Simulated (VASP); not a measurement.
# K3TaO3 (P6/mmm) in VASP: further runs

The runs below take K3TaO3 through single point, with PBE.

All numbers are computed with VASP 6.6.1; they aren't measurements. Logs are shortened: lines on timing, memory, paths and dates and some standing lists are left out, and cuts for length are marked.

**1. The cell of the first run**

Symmetry: P6/mmm, No. 191, hexagonal system. Conventional cell: a = 7.363 Å, b = 7.363 Å, c = 3.779 Å, α = 90.00°, β = 90.00°, γ = 120.00°. K (site symmetry mmm) has 4 O at 2.84 Å and 2 Ta at 3.68 Å and 6 K at 3.68 to 3.78 Å within 3.8 Å. Within 2.5 Å of Ta (site symmetry 6/mmm) lie 2 O at 1.89 Å. O (site symmetry -6m2) has 6 K at 2.84 Å and 2 O at 3.78 Å within 3.8 Å. Within 2.5 Å of O (site symmetry 6/mmm) lie 2 Ta at 1.89 Å.

The cell was generated, and may not be a known phase.

**2. Single point, PBE**

The input, INCAR:

```
SYSTEM = K3TaO3
PREC = Accurate ; ENCUT = 600
EDIFF = 1E-6 ; ISMEAR = 0
SIGMA = 0.15 ; LREAL = .False.
LASPH = .True. ; NELM = 120
ALGO = Normal ; ISIF = 2
LWAVE = .False. ; LCHARG = .False.
GGA = PE ; NBANDS = 37
GGA_COMPAT = .False.
```

The input, KPOINTS:

```
Automatic mesh
0
Gamma
  2 2 3
  0 0 0
```

The input, POSCAR:

```
K3TaO3
1.0
    7.3632798914      0.0000000000      0.0000000000
   -3.6816399457      6.3767874411      0.0000000000
    0.0000000000      0.0000000000      3.7793364224
K Ta O
3 1 3
Direct
    0.5000131793      0.0000000000      0.5000000000
    0.0000000000      0.5000131793      0.5000000000
    0.4999868207      0.4999868207      0.5000000000
    0.0000000000      0.0000000000      0.5000000000
    0.3333333333      0.6666666667      0.0000000000
    0.6666666667      0.3333333333      0.0000000000
    0.0000000000      0.0000000000      0.0000000000
```

Potentials or basis: VASP PAW PBE potentials, release 64 (K_sv, Ta_pv, O).

Launch:

```sh
cat potpaw_PBE.64/K_sv/POTCAR potpaw_PBE.64/Ta_pv/POTCAR potpaw_PBE.64/O/POTCAR > POTCAR
mpirun -np 1 vasp_std > vasp.out
```

OUTCAR:

```text
SYSTEM = K3TaO3
   PREC = Accurate
   ENCUT = 600
   EDIFF = 1E-6
   ISMEAR = 0
   LREAL = .False.
   LASPH = .True.
   NELM = 120
   ISIF = 2
   GGA = PE

 ion  position               nearest neighbor table
   1  0.500  0.000  0.500-   6 2.84   6 2.84   5 2.84   5 2.84   4 3.68   2 3.68   3 3.68   3 3.68
                             2 3.68   4 3.68
   2  0.000  0.500  0.500-   5 2.84   5 2.84   6 2.84   6 2.84   4 3.68   1 3.68   1 3.68   3 3.68
                             3 3.68   4 3.68
   3  0.500  0.500  0.500-   5 2.84   5 2.84   6 2.84   6 2.84   4 3.68   1 3.68   1 3.68   2 3.68
                             2 3.68   4 3.68
   4  0.000  0.000  0.500-   7 1.89   7 1.89   2 3.68   3 3.68   1 3.68   2 3.68   3 3.68   1 3.68

   5  0.333  0.667  0.000-   1 2.84   1 2.84   2 2.84   2 2.84   3 2.84   3 2.84
   6  0.667  0.333  0.000-   1 2.84   1 2.84   2 2.84   2 2.84   3 2.84   3 2.84
   7  0.000  0.000  0.000-   4 1.89   4 1.89

  LATTYP: Found a hexagonal cell.
 ALAT       =     7.3632798914
 C/A-ratio  =     0.5132680651

  Lattice vectors:

 A1 = (   7.3632798914,   0.0000000000,   0.0000000000)
 A2 = (  -3.6816399457,   6.3767874411,   0.0000000000)
 A3 = (   0.0000000000,   0.0000000000,   3.7793364224)

Analysis of symmetry for initial positions (statically):
=====================================================================
 Subroutine PRICEL returns:
 Original cell was already a primitive cell.

 Routine SETGRP: Setting up the symmetry group for a
 hexagonal supercell.

 Subroutine GETGRP returns: Found 12 space group operations
 (whereof 12 operations were pure point group operations)
 out of a pool of 24 trial point group operations.

The static configuration has the point symmetry D_3h.

Analysis of symmetry for dynamics (positions and initial velocities):
=====================================================================
 Subroutine PRICEL returns:
 Original cell was already a primitive cell.

 Routine SETGRP: Setting up the symmetry group for a
 hexagonal supercell.

 Subroutine GETGRP returns: Found 12 space group operations
 (whereof 12 operations were pure point group operations)
 out of a pool of 24 trial point group operations.

The dynamic configuration has the point symmetry D_3h.

 Subroutine INISYM returns: Found 12 space group operations
 (whereof 12 operations are pure point group operations),
 and found     1 'primitive' translations

[... 88 lines left out ...]
   NFREE  =      0    steps in history (QN), initial steepest desc. (CG)
   ISIF   =      2    stress and relaxation
   ISYM   =      2    0-nonsym 1-usesym 2-fastsym
   POTIM  = 0.5000    time-step for ionic-motion
   TEBEG  =    0.0;   TEEND  =   0.0 temperature during run
   PSTRESS=    0.0 pullay stress
   NELECT =      56.0000    total number of electrons
   NUPDOWN=      -1.0000    fix difference up-down
   EMIN   =  10.00;   EMAX   =-10.00  energy-range for DOS
   EFERMI =   0.00;   METHOD = LEGACY
   ISMEAR =     0;   SIGMA  =   0.15  broadening in eV -4-tet -1-fermi 0-gaus
   EFERMI_NEDOS =   21; number of points for ismear=-14 and -15
   IALGO  =     38    algorithm
   IMIX   =      4    mixing-type and parameters
     AMIX     =   0.40;   BMIX     =  1.00
     AMIX_MAG =   1.60;   BMIX_MAG =  1.00
  volume/ion in A,a.u.               =      25.35       171.08
  Fermi-wavevector in a.u.,A,eV,Ry     =   1.114571  2.106235 16.902102  1.242269
  Thomas-Fermi vector in A             =   2.251168
   LORBIT       =      0    0 simple, 1 ext, 2 COOP (PROOUT), +10 PAW based schemes
   GGA     = PE    functional components
   LHFCALC =     F    Hartree Fock is set to
   AEXX    =    0.0000 exact exchange contribution
   IVDW    =     0    specifies the selected vdW correction
   LEPSILON=     F    determine dielectric tensor
   LRPA    =     F    only Hartree local field effects (RPA)
 non-spin polarized calculation
 Gauss-broadening in eV      SIGMA  =   0.15
  energy-cutoff  :      600.00
  volume of cell :      177.46
 maximum number of plane-waves:      5949
 NGX is ok and might be reduce to    60

 number of electron      55.9999991 magnetization

 Free energy of the ion-electron system (eV)
  ---------------------------------------------------
  ext. energy  EPLUGINS =         0.00000000
  ---------------------------------------------------
  free energy    TOTEN  =       -33.24075496 eV

  energy without entropy =      -33.08065349  energy(sigma->0) =      -33.16070423

 E-fermi :  -0.3609     XC(G=0):  -7.9914

 val. band max:       -0.3650032917   @ k =   0.5000   0.0000   0.0000
 cond. band min:      -0.3043188038   @ k =   0.0000   0.0000   0.0000
 fundamental gap:      0.0606844879
 Fermi energy:        -0.3609330199

 k-point     1 :       0.0000    0.0000    0.0000
  band No.  band energies     occupation
      1     -36.4256      2.00000
      2     -36.1687      2.00000
      3     -36.1687      2.00000
      4     -29.1402      2.00000
      5     -29.0931      2.00000
      6     -29.0931      2.00000
[... 149 lines left out ...]
     36       6.3982      0.00000
     37       6.5311      0.00000

------------------------ aborting loop because EDIFF is reached ----------------------------------------

  FORCE on cell =-STRESS in cart. coord.  units (eV):
  Direction    XX          YY          ZZ          XY          YZ          ZX
  --------------------------------------------------------------------------------------
  -------------------------------------------------------------------------------------
  Total        0.5637108      0.5637108      0.4298566      0.0000000      0.0000000      0.0000000
  in kB        5.0895352      5.0895352      3.8810153      0.0000000      0.0000000      0.0000000
  external PRESSURE =       4.6866952 kB  Pullay stress =       0.0000000 kB

 VOLUME and BASIS-vectors are now :
 -----------------------------------------------------------------------------
  energy-cutoff  :      600.00
  volume of cell :      177.46
      direct lattice vectors                 reciprocal lattice vectors
     7.363279891  0.000000000  0.000000000     0.135809044  0.078409388  0.000000000
    -3.681639946  6.376787441  0.000000000     0.000000000  0.156818776  0.000000000
     0.000000000  0.000000000  3.779336422     0.000000000  0.000000000  0.264596714

 POSITION                                       TOTAL-FORCE (eV/Angst)
 -----------------------------------------------------------------------------------
      3.68174      0.00000      1.88967        -0.000164      0.000000      0.000000
     -1.84087      3.18848      1.88967         0.000082     -0.000142      0.000000
      1.84077      3.18831      1.88967         0.000082      0.000142      0.000000
      0.00000      0.00000      1.88967         0.000000      0.000000      0.000000
     -0.00000      4.25119      0.00000         0.000000      0.000000      0.000000
      3.68164      2.12560      0.00000         0.000000      0.000000      0.000000
      0.00000      0.00000      0.00000         0.000000      0.000000      0.000000
 -----------------------------------------------------------------------------------
    total drift:                               -0.000000     -0.000000      0.000000

  FREE ENERGIE OF THE ION-ELECTRON SYSTEM (eV)
  ---------------------------------------------------
  free  energy   TOTEN  =       -33.2407549627 eV

  energy  without entropy=      -33.0806534947  energy(sigma->0) =      -33.16070423
```

stdout:

```text
POSCAR found type information on POSCAR K TaO
 POSCAR found :  3 types and       7 ions
 scaLAPACK will be used
 LDA part: xc-table for (Slater+PW92), standard interpolation
 POSCAR, INCAR and KPOINTS ok, starting setup
 FFT: planning ... GRIDC
 FFT: planning ... GRID_SOFT
 FFT: planning ... GRID
 WAVECAR not read
 entering main loop
```

Wall time 2 min (1 thread of Intel Xeon (Emerald Rapids), shared host); peak memory 0.33 GiB.

What came out:

```yaml
Free_energy: -33.2408 eV
Pressure: 0.5 GPa
Band_gap_on_the_k_mesh: zero (bands 28 and 29 overlap by 0.06 eV)
```

Stress tensor (GPa, compression positive):
```
0.51 0.00 0.00
0.00 0.51 0.00
0.00 0.00 0.39
```

Caveat: the k points lie up to 0.55 Å⁻¹ apart; spin-orbit coupling is left out, which moves the levels of the heavy elements.

**3. Single point, PBE**

This run uses another cell than the first one, of 25.23 Å³/atom.

The input, INCAR:

```
SYSTEM = K3TaO3
ALGO     = Normal         ! electronic algorithm
EDIFF    = 1E-6           ! SCF threshold, eV
ENCUT    = 600            ! plane-wave cutoff, eV
GGA      = PE             ! functional
GGA_COMPAT= .False.      
ISIF     = 2              ! what is computed and relaxed
ISMEAR   = 0              ! smearing method
LASPH    = .True.         ! aspherical terms in the spheres
LCHARG   = .False.        ! write CHGCAR
LREAL    = .False.        ! projectors in reciprocal space
LWAVE    = .False.        ! write WAVECAR
NBANDS   = 37             ! bands
NELM     = 120            ! most SCF steps
PREC     = Accurate       ! precision mode
SIGMA    = 0.15           ! smearing width, eV
```

The input, KPOINTS:

```
k-points
0
Gamma
  2 2 3
  0 0 0
```

The input, POSCAR:

```
K3TaO3
1.0
    7.3464878106     -0.0000000033      0.0000000000
   -3.6732439025      6.3622450743      0.0000000000
    0.0000000000      0.0000000000      3.7789408418
K Ta O
3 1 3
Direct
    0.5000000000      0.0000000000      0.0000000000
    0.0000000000      0.5000000000      0.0000000000
    0.5000000000      0.5000000000      0.0000000000
    0.0000000000      0.0000000000      0.0000000000
    0.3333333333      0.6666666667      0.5000000000
    0.6666666667      0.3333333333      0.5000000000
    0.0000000000      0.0000000000      0.5000000000
```

Potentials or basis: VASP PAW PBE potentials, release 64 (K_sv, Ta_pv, O).

Launch:

```sh
cat potpaw_PBE.64/K_sv/POTCAR potpaw_PBE.64/Ta_pv/POTCAR potpaw_PBE.64/O/POTCAR > POTCAR
mpirun -np 1 vasp_std > vasp.out
```

Wall time 1.7 min (1 thread of Intel Xeon 8481C, shared host); peak memory 0.33 GiB.

It converged, with:

```
Free energy            : -33.2372 eV
Pressure               : 0.6 GPa
Band gap on the k mesh : zero (bands 28 and 29 overlap by 0.06 eV)
```

Stress tensor (GPa, compression positive):
```
0.62 0.00 0.00
0.00 0.62 0.00
0.00 0.00 0.43
```

Levels at points of the mesh, in eV from the Fermi level:
```tsv
k point	band 26	band 27	band 28	band 29	band 30	band 31
(0.00, 0.00, 0.00)	-0.07	-0.07	0.06	0.06	0.11	0.44
(0.50, 0.00, 0.00)	-0.20	-0.11	-0.08	-0.01	0.22	0.44
```

Caveat: the k points lie up to 0.55 Å⁻¹ apart; spin-orbit coupling is left out, which moves the levels of the heavy elements.

The gap in the log of VASP goes by the Fermi energy; the results here count the filled bands.